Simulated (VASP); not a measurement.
Write the native input for VASP 6.6.1 that does the following.

```
Task                   : single point
Functional             : r2SCAN
Potentials or basis    : VASP PAW PBE potentials, release 64 (Si, O)
Cutoff                 : 520 eV
k mesh                 : 6 × 6 × 8
Occupations            : gaussian, width 0.05 eV
Spin                   : no spin polarisation
Dipole correction      : no
Further INCAR settings : ALGO = Normal; EDIFF = 1e-06; NBANDS = 25
```

Crystal: SiO2.

```xyz
6
Lattice="4.1854 0.0000 0.0000 0.0000 4.1854 0.0000 0.0000 0.0000 2.6687" Properties=species:S:1:pos:R:3 pbc="T T T"
Si    2.0927    2.0927    1.1844
Si    0.0000    0.0000   -0.1500
O     2.9042    2.9042    0.0000
O     0.8115    3.3739    1.3344
O     1.2812    1.2812    0.0000
O     3.3739    0.8115    1.3344
```

This cell differs from its parent crystal: all Si atoms moved +0.150 Å, as atom 1 towards its neighbour atom 1 (Si) at 2.669 Å.

These files were run (other wordings do the same):

POSCAR

```
SiO2
1.0
    4.1854060871      0.0000000000      0.0000000000
    0.0000000000      4.1854060871      0.0000000000
    0.0000000000      0.0000000000      2.6687449852
Si O
2 4
Direct
    0.5000000000      0.5000000000      0.4437938054
    0.0000000000      0.0000000000     -0.0562061946
    0.6938852015      0.6938852015      0.0000000000
    0.1938852015      0.8061147985      0.5000000000
    0.3061147985      0.3061147985      0.0000000000
    0.8061147985      0.1938852015      0.5000000000
```

INCAR.step1

```
SYSTEM = SiO2
  PREC = Accurate
  ENCUT = 520
  ISMEAR = 0
  SIGMA = 0.05
  LREAL = .False.
  LASPH = .True.
  NELM = 60
  NBANDS = 25
  GGA = PE
  ALGO = Normal
  EDIFF = 1E-4
  LWAVE = .True.
  LCHARG = .False.
```

INCAR.step2

```
SYSTEM = SiO2
  PREC = Accurate
  ENCUT = 520
  EDIFF = 1E-6
  ISMEAR = 0
  SIGMA = 0.05
  LREAL = .False.
  LASPH = .True.
  NELM = 60
  ALGO = Normal
  ISIF = 2
  LWAVE = .False.
  LCHARG = .False.
  METAGGA = R2SCAN
  LMIXTAU = .True.
  NBANDS = 25
  ISTART = 1
```

KPOINTS

```
regular mesh
0
Gamma
  6 6 8
  0 0 0
```

Potentials or basis: VASP PAW PBE potentials, release 64 (Si, O).

Run with:

```sh
$ cat potpaw_PBE.64/Si/POTCAR potpaw_PBE.64/O/POTCAR > POTCAR
$ cp INCAR.step1 INCAR
$ mpirun -np 1 vasp_std > vasp.out
$ cp INCAR.step2 INCAR
$ mpirun -np 1 vasp_std > vasp.out
```

Results of the run:

```yaml
Pressure: 6.8 GPa
Largest_force: 3.711 eV/Å
Band_gap_on_the_k_mesh: 6.35 eV
```

Caveat: the cell differs from its parent crystal (all Si atoms moved +0.150 Å, as atom 1 towards its neighbour atom 1 (Si) at 2.669 Å); the cell stands under pressure; the PAW data sets were made with another functional, which shifts forces and pressure a little.

It took 97 s on 1 thread of AMD EPYC 9R45 96-Core Processor (Zen 5), on a shared host, peak memory 0.15 GiB.
